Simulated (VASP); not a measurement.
# Si5Ge3 (P1) in VASP: single point with PBEsol

Aim: the single point of Si5Ge3 with PBEsol.

All numbers are computed with VASP 6.6.1; they aren't measurements. Logs are shortened: lines on timing, memory, paths and dates and some standing lists are left out, and cuts for length are marked.

## (1) The cell of the first run

The typed cell holds 64 atoms: a = 11.028 Å, b = 11.028 Å, c = 11.028 Å, α = 90.00°, β = 90.00°, γ = 90.00°.

## (2) Single point, PBEsol

Contents of INCAR:

```
ALGO     = Normal         # electronic algorithm
EDIFF    = 1E-6           # SCF threshold, eV
ENCUT    = 520            # plane-wave cutoff, eV
GGA      = PS             # functional
ISIF     = 2              # what is computed and relaxed
ISMEAR   = -1             # smearing method
ISYM     = 0            
LASPH    = True           # aspherical terms in the spheres
LCHARG   = False          # write CHGCAR
LREAL    = Auto         
LWAVE    = False          # write WAVECAR
NBANDS   = 286            # bands
NCORE    = 4            
NELM     = 80             # most SCF steps
PREC     = Accurate       # precision mode
SIGMA    = 0.05           # smearing width, eV
```

Contents of KPOINTS:

```
Automatic mesh
0
Gamma
  1 1 1
  0.25 0.25 0.25
```

Contents of POSCAR:

```
Si5Ge3
1.0
   11.0280888804      0.0000000000      0.0000000000
    0.0000000000     11.0280888804      0.0000000000
    0.0000000000      0.0000000000     11.0280888804
Si Ge
40 24
Direct
    0.9999890000      0.9996300000      0.9966230000
    0.0021970000      0.9963630000      0.5013810000
    0.9999600000      0.5004800000      0.9985400000
    0.0004810000      0.5016610000      0.5057070000
    0.4978320000      0.9997170000      0.9999270000
    0.5009150000      0.5026590000      0.5031630000
    0.1259540000      0.1223410000      0.6237830000
    0.1247730000      0.6272530000      0.6261990000
    0.6229590000      0.1242060000      0.1240010000
    0.6252190000      0.1251510000      0.6268720000
    0.6229710000      0.6262810000      0.1243740000
    0.6254590000      0.6263480000      0.6261850000
    0.2538180000      0.2489430000      0.9993840000
    0.2503650000      0.2457130000      0.5001220000
    0.2513460000      0.7538200000      0.9968870000
    0.2459120000      0.7498030000      0.5005230000
    0.7474590000      0.2467900000      0.9979870000
    0.7494820000      0.7525640000      0.5027450000
    0.3758180000      0.3708550000      0.1235580000
    0.3735330000      0.8771450000      0.1237230000
    0.8747300000      0.3788560000      0.6259910000
    0.8772770000      0.8738090000      0.6249300000
    0.2512710000      0.9976870000      0.2513060000
    0.2481120000      0.0017540000      0.7520970000
    0.2497720000      0.5055410000      0.7501690000
    0.7463750000      0.0006020000      0.2491450000
    0.7480190000      0.4989170000      0.7476450000
    0.3734740000      0.1252790000      0.3723760000
    0.3740770000      0.1230290000      0.8766760000
    0.3745130000      0.6273150000      0.8740070000
    0.8747920000      0.1245300000      0.8771730000
    0.0024040000      0.7537560000      0.2524380000
    0.0021170000      0.7519220000      0.7482740000
    0.4969610000      0.2469300000      0.2470330000
    0.5004680000      0.7484080000      0.7511720000
    0.1266490000      0.8754180000      0.3761200000
    0.1245600000      0.8762600000      0.8737400000
    0.6283540000      0.3748760000      0.8747210000
    0.6284840000      0.8762940000      0.3756690000
    0.6201480000      0.8752130000      0.8749730000
    0.5011540000      0.0018560000      0.4986040000
    0.4997490000      0.4991230000      0.9990360000
    0.1280270000      0.1221580000      0.1226810000
    0.1242650000      0.6284560000      0.1225160000
    0.7501030000      0.2508290000      0.5034500000
    0.7468900000      0.7501760000      0.9987950000
    0.3727080000      0.3768840000      0.6249160000
    0.3725340000      0.8737820000      0.6269780000
    0.8731710000      0.3747020000      0.1207220000
    0.8759850000      0.8777140000      0.1263850000
    0.2517490000      0.4981720000      0.2485560000
    0.7499340000      0.9985430000      0.7507530000
    0.7479720000      0.5028150000      0.2491450000
    0.3753890000      0.6269140000      0.3784890000
    0.8744540000      0.1201870000      0.3763760000
    0.8775820000      0.6281770000      0.3787080000
    0.8759850000      0.6241850000      0.8709900000
    0.9997990000      0.2488500000      0.2494920000
    0.9988180000      0.2489350000      0.7483580000
    0.5004670000      0.2488570000      0.7528910000
    0.5011590000      0.7538230000      0.2491830000
    0.1245260000      0.3747620000      0.3801760000
    0.1285940000      0.3769260000      0.8761570000
    0.6196120000      0.3743130000      0.3746690000
```

Potentials or basis: VASP PAW PBE potentials, release 64 (Si, Ge_d).

The run is started by

```sh
cat potpaw_PBE.64/Si/POTCAR potpaw_PBE.64/Ge_d/POTCAR > POTCAR
mpirun -np 4 vasp_std > vasp.out
```

OUTCAR:

```text
EDIFF = 1E-6
   ENCUT = 520
   GGA = PS
   ISIF = 2
   ISMEAR = -1
   ISYM = 0
   LASPH = True
   LREAL = Auto
   NELM = 80
   PREC = Accurate

 ion  position               nearest neighbor table
   1  1.000  1.000  0.997-  31 2.35  37 2.36  50 2.39  43 2.40
   2  0.002  0.996  0.501-  36 2.36  22 2.36   7 2.37  55 2.40
   3  1.000  0.500  0.999-  63 2.39  49 2.39  57 2.39  44 2.40
   4  0.000  0.502  0.506-  21 2.35   8 2.36  56 2.40  62 2.40
   5  0.498  1.000  1.000-  29 2.36  20 2.36  40 2.37   9 2.38
   6  0.501  0.503  0.503-  12 2.36  54 2.38  64 2.39  47 2.39
[... 56 lines left out ...]
  63  0.129  0.377  0.876-   3 2.39  25 2.39  13 2.40  59 2.45
  64  0.620  0.374  0.375-   6 2.39  34 2.41  53 2.43  45 2.44

IMPORTANT INFORMATION: All symmetrisations will be switched off!
NOSYMM: (Re-)initialisation of all symmetry stuff for point group C_1.

----------------------------------------------------------------------------------------

                                     Primitive cell

  volume of cell :    1341.2223

  direct lattice vectors                    reciprocal lattice vectors
    11.028088880  0.000000000  0.000000000     0.090677543  0.000000000  0.000000000
     0.000000000 11.028088880  0.000000000     0.000000000  0.090677543  0.000000000
     0.000000000  0.000000000 11.028088880     0.000000000  0.000000000  0.090677543

  length of vectors
    11.028088880 11.028088880 11.028088880     0.090677543  0.090677543  0.090677543

  position of ions in fractional coordinates (direct lattice)
     0.999989000  0.999630000  0.996623000
     0.002197000  0.996363000  0.501381000
     0.999960000  0.500480000  0.998540000
     0.000481000  0.501661000  0.505707000
     0.497832000  0.999717000  0.999927000
     0.500915000  0.502659000  0.503163000
[... 56 lines left out ...]
     0.128594000  0.376926000  0.876157000
     0.619612000  0.374313000  0.374669000

  ion indices of the primitive-cell ions
   primitive index   ion index
                 1           1
                 2           2
                 3           3
                 4           4
                 5           5
                 6           6
[... 56 lines left out ...]
                63          63
                64          64

----------------------------------------------------------------------------------------

 KPOINTS: Automatic mesh

Automatic generation of k-mesh.
 Grid dimensions read from file:
 generate k-points for:    1    1    1

 Generating k-lattice:

  Cartesian coordinates                     Fractional coordinates (reciprocal lattice)
     0.090677543  0.000000000  0.000000000     1.000000000  0.000000000  0.000000000
     0.000000000  0.090677543  0.000000000     0.000000000  1.000000000  0.000000000
     0.000000000  0.000000000  0.090677543     0.000000000  0.000000000  1.000000000

  Length of vectors
     0.090677543  0.090677543  0.090677543

  Shift w.r.t. Gamma in fractional coordinates (k-lattice)
     0.250000000  0.250000000  0.250000000

 Subroutine IBZKPT returns following result:
 ===========================================

 Found      4 irreducible k-points:

 Following reciprocal coordinates:
            Coordinates               Weight
  0.250000  0.250000  0.250000      2.000000
 -0.250000  0.250000  0.250000      2.000000
 -0.250000 -0.250000  0.250000      2.000000
  0.250000 -0.250000  0.250000      2.000000
   k-points           NKPTS =      4   k-points in BZ     NKDIM =      4   number of bands    NBANDS=    286
   number of dos      NEDOS =    301   number of ions     NIONS =     64
   total plane-waves  NPLWV = 592704
   dimension x,y,z NGX =    84 NGY =   84 NGZ =   84
   dimension x,y,z NGXF=   168 NGYF=  168 NGZF=  168
   ions per type =              40  24
   NGX,Y,Z   is equivalent  to a cutoff of  12.66, 12.66, 12.66 a.u.
   NGXF,Y,Z  is equivalent  to a cutoff of  25.33, 25.33, 25.33 a.u.
 SYSTEM =  unknown system
   PREC   = accura    normal or accurate (medium, high low for compatibility)
   ISTART =      0    job   : 0-new  1-cont  2-samecut
   ICHARG =      2    charge: 1-file 2-atom 10-const
   ISPIN  =      1    spin polarized calculation?
   LNONCOLLINEAR =      F non collinear calculations
   LSORBIT =      F    spin-orbit coupling
   LASPH  =      T    aspherical Exc in radial PAW
   ENCUT  =  520.0 eV  38.22 Ry    6.18 a.u.  20.50 20.50 20.50*2*pi/ulx,y,z
   NELM   =     80;   NELMIN=  2; NELMDL= -5     # of ELM steps
   EDIFF  = 0.1E-05   stopping-criterion for ELM
   LREAL  =      T    real-space projection
   EDIFFG = 0.1E-04   stopping-criterion for IOM
   NSW    =      0    number of steps for IOM
   IBRION =     -1    ionic relax: 0-MD 1-quasi-New 2-CG
   NFREE  =      0    steps in history (QN), initial steepest desc. (CG)
   ISIF   =      2    stress and relaxation
   ISYM   =      0    0-nonsym 1-usesym 2-fastsym
   POTIM  = 0.5000    time-step for ionic-motion
   TEBEG  =    0.0;   TEEND  =   0.0 temperature during run
   PSTRESS=    0.0 pullay stress
   NELECT =     496.0000    total number of electrons
   NUPDOWN=      -1.0000    fix difference up-down
   EMIN   =  10.00;   EMAX   =-10.00  energy-range for DOS
   EFERMI =   0.00;   METHOD = LEGACY
   ISMEAR =    -1;   SIGMA  =   0.05  broadening in eV -4-tet -1-fermi 0-gaus
   EFERMI_NEDOS =   21; number of points for ismear=-14 and -15
   IALGO  =     38    algorithm
   IMIX   =      4    mixing-type and parameters
     AMIX     =   0.40;   BMIX     =  1.00
     AMIX_MAG =   1.60;   BMIX_MAG =  1.00
  volume/ion in A,a.u.               =      20.96       141.42
  Fermi-wavevector in a.u.,A,eV,Ry     =   1.175083  2.220584 18.787191  1.380820
  Thomas-Fermi vector in A             =   2.311469
   LORBIT       =      0    0 simple, 1 ext, 2 COOP (PROOUT), +10 PAW based schemes
   GGA     = PS    functional components
   LHFCALC =     F    Hartree Fock is set to
   AEXX    =    0.0000 exact exchange contribution
   IVDW    =     0    specifies the selected vdW correction
   LEPSILON=     F    determine dielectric tensor
   LRPA    =     F    only Hartree local field effects (RPA)
 non-spin polarized calculation
  energy-cutoff  :      520.00
  volume of cell :     1341.22
 maximum number of plane-waves:     36117
 NGX is ok and might be reduce to    84

 number of electron     496.0000049 magnetization

 Free energy of the ion-electron system (eV)
  ---------------------------------------------------
  ext. energy  EPLUGINS =         0.00000000
  ---------------------------------------------------
  free energy    TOTEN  =      -347.65959182 eV

  energy without entropy =     -347.65944258  energy(sigma->0) =     -347.65951720

 E-fermi :   5.6494     XC(G=0):  -9.7999

 val. band max:        5.1405008350   @ k =   0.2500  -0.2500   0.2500
 cond. band min:       6.1489130776   @ k =   0.2500  -0.2500   0.2500
 fundamental gap:      1.0084122426
 Fermi energy:         5.6493680436

 k-point     1 :       0.2500    0.2500    0.2500
  band No.  band energies     occupation
      1     -19.0347      2.00000
      2     -19.0271      2.00000
      3     -19.0229      2.00000
      4     -19.0133      2.00000
      5     -19.0096      2.00000
      6     -19.0020      2.00000
[... 252 lines left out ...]
    259       7.2061      0.00000
    260       7.2275      0.00000

 k-point     2 :      -0.2500    0.2500    0.2500
  band No.  band energies     occupation
      1     -19.0347      2.00000
      2     -19.0271      2.00000
      3     -19.0229      2.00000
      4     -19.0133      2.00000
      5     -19.0096      2.00000
      6     -19.0020      2.00000
[... 252 lines left out ...]
    259       7.2059      0.00000
    260       7.2255      0.00000

 k-point     3 :      -0.2500   -0.2500    0.2500
  band No.  band energies     occupation
      1     -19.0347      2.00000
      2     -19.0271      2.00000
      3     -19.0229      2.00000
      4     -19.0133      2.00000
      5     -19.0096      2.00000
      6     -19.0020      2.00000
[... 252 lines left out ...]
    259       7.1631      0.00000
    260       7.2272      0.00000

 k-point     4 :       0.2500   -0.2500    0.2500
  band No.  band energies     occupation
      1     -19.0347      2.00000
      2     -19.0271      2.00000
      3     -19.0229      2.00000
      4     -19.0133      2.00000
      5     -19.0096      2.00000
      6     -19.0020      2.00000
[... 252 lines left out ...]
    259       7.2028      0.00000
    260       7.2408      0.00000
 [bands above 260 left out]

------------------------ aborting loop because EDIFF is reached ----------------------------------------

  FORCE on cell =-STRESS in cart. coord.  units (eV):
  Direction    XX          YY          ZZ          XY          YZ          ZX
  --------------------------------------------------------------------------------------
  -------------------------------------------------------------------------------------
  Total        0.0932692      0.1312467      0.0936932     -0.4040804     -0.3859339     -0.4280126
  in kB        0.1114162      0.1567828      0.1119226     -0.4827003     -0.4610231     -0.5112889
  external PRESSURE =       0.1267072 kB  Pullay stress =       0.0000000 kB

 VOLUME and BASIS-vectors are now :
 -----------------------------------------------------------------------------
  energy-cutoff  :      520.00
  volume of cell :     1341.22
      direct lattice vectors                 reciprocal lattice vectors
    11.028088880  0.000000000  0.000000000     0.090677543  0.000000000  0.000000000
     0.000000000 11.028088880  0.000000000     0.000000000  0.090677543  0.000000000
     0.000000000  0.000000000 11.028088880     0.000000000  0.000000000  0.090677543

 POSITION                                       TOTAL-FORCE (eV/Angst)
 -----------------------------------------------------------------------------------
     11.02797     11.02401     10.99085         0.057498      0.025294      0.016507
      0.02423     10.98798      5.52927         0.028877      0.018028      0.029006
     11.02765      5.51934     11.01199        -0.006411      0.039183      0.008851
      0.00530      5.53236      5.57698         0.021192      0.017469      0.006208
      5.49014     11.02497     11.02728         0.047145      0.023015      0.027689
      5.52414      5.54337      5.54893         0.004354      0.000359     -0.014367
[... 56 lines left out ...]
      1.41815      4.15677      9.66234        -0.028931     -0.034330     -0.029543
      6.83314      4.12796      4.13188        -0.003114      0.010265      0.006667
 -----------------------------------------------------------------------------------
    total drift:                                0.012629      0.001205      0.005380

  FREE ENERGIE OF THE ION-ELECTRON SYSTEM (eV)
  ---------------------------------------------------
  free  energy   TOTEN  =      -347.6595918200 eV

  energy  without entropy=     -347.6594425778  energy(sigma->0) =     -347.65951720
```

It took 20 min on 4 MPI ranks of Oxide Virtual Turin-like, shared host; peak memory 0.52 GiB.

Results:

```yaml
Free_energy: -347.6596 eV
Pressure: 0.0 GPa
Largest_force: 0.071 eV/Å
Band_gap_on_the_k_mesh: 1.01 eV
```

Forces on the atoms (eV/Å):
```
Si   0.057  0.025  0.017
Si   0.029  0.018  0.029
Si  -0.006  0.039  0.009
Si   0.021  0.017  0.006
Si   0.047  0.023  0.028
Si   0.004  0.000 -0.014
Si   0.006 -0.024 -0.014
Si  -0.015 -0.063  0.009
Si  -0.021 -0.034 -0.036
Si  -0.014  0.003 -0.020
Si  -0.013 -0.020  0.000
Si  -0.009 -0.009 -0.033
Si   0.013 -0.016 -0.001
Si   0.013  0.021  0.041
Si   0.010  0.003  0.007
Si   0.022  0.052  0.043
Si   0.027  0.038  0.033
Si  -0.003  0.006  0.038
Si  -0.003  0.008  0.000
Si  -0.018 -0.009 -0.026
Si  -0.019 -0.035 -0.019
Si  -0.022 -0.020 -0.015
Si   0.016 -0.004  0.022
Si   0.005  0.017  0.019
Si   0.008  0.012 -0.026
Si   0.012  0.020  0.030
Si   0.045  0.040  0.035
Si  -0.013 -0.020 -0.002
Si  -0.047  0.001 -0.016
Si  -0.032  0.010 -0.005
Si  -0.050 -0.038 -0.028
Si   0.018 -0.016 -0.009
Si   0.007  0.040  0.019
Si   0.027  0.025  0.040
Si   0.008  0.016  0.010
Si  -0.022  0.000 -0.040
Si  -0.017 -0.032 -0.023
Si  -0.030 -0.041 -0.023
Si  -0.012 -0.036 -0.032
Si   0.001 -0.001 -0.007
Ge  -0.009  0.025  0.001
Ge  -0.006  0.025  0.022
Ge   0.000 -0.008 -0.036
Ge  -0.026  0.015  0.005
Ge  -0.007  0.007 -0.001
Ge   0.010  0.047  0.025
Ge  -0.002 -0.014 -0.004
Ge  -0.008 -0.011  0.003
Ge  -0.003 -0.014 -0.026
Ge  -0.032 -0.040 -0.022
Ge   0.029 -0.007 -0.009
Ge   0.023  0.003  0.029
Ge   0.018  0.007  0.021
Ge   0.003 -0.039 -0.007
Ge  -0.010  0.005 -0.009
Ge  -0.032 -0.016 -0.040
Ge   0.010 -0.028 -0.021
Ge  -0.010  0.006  0.025
Ge   0.043  0.035  0.030
Ge   0.012 -0.002  0.003
Ge   0.022  0.016 -0.010
Ge  -0.027 -0.007 -0.002
Ge  -0.029 -0.034 -0.030
Ge  -0.003  0.010  0.007
```

Levels at points of the mesh, in eV from the valence-band top:
```csv
k point,band 245,band 246,band 247,band 248,band 249,band 250,band 251,band 252
"(0.25, 0.25, 0.25)",-0.55,-0.50,-0.01,-0.01,1.03,1.05,1.09,1.34
```

Caveat: the PAW data sets were made with another functional, which shifts forces and pressure a little; a shifted mesh leaves out Γ, where band edges can lie.
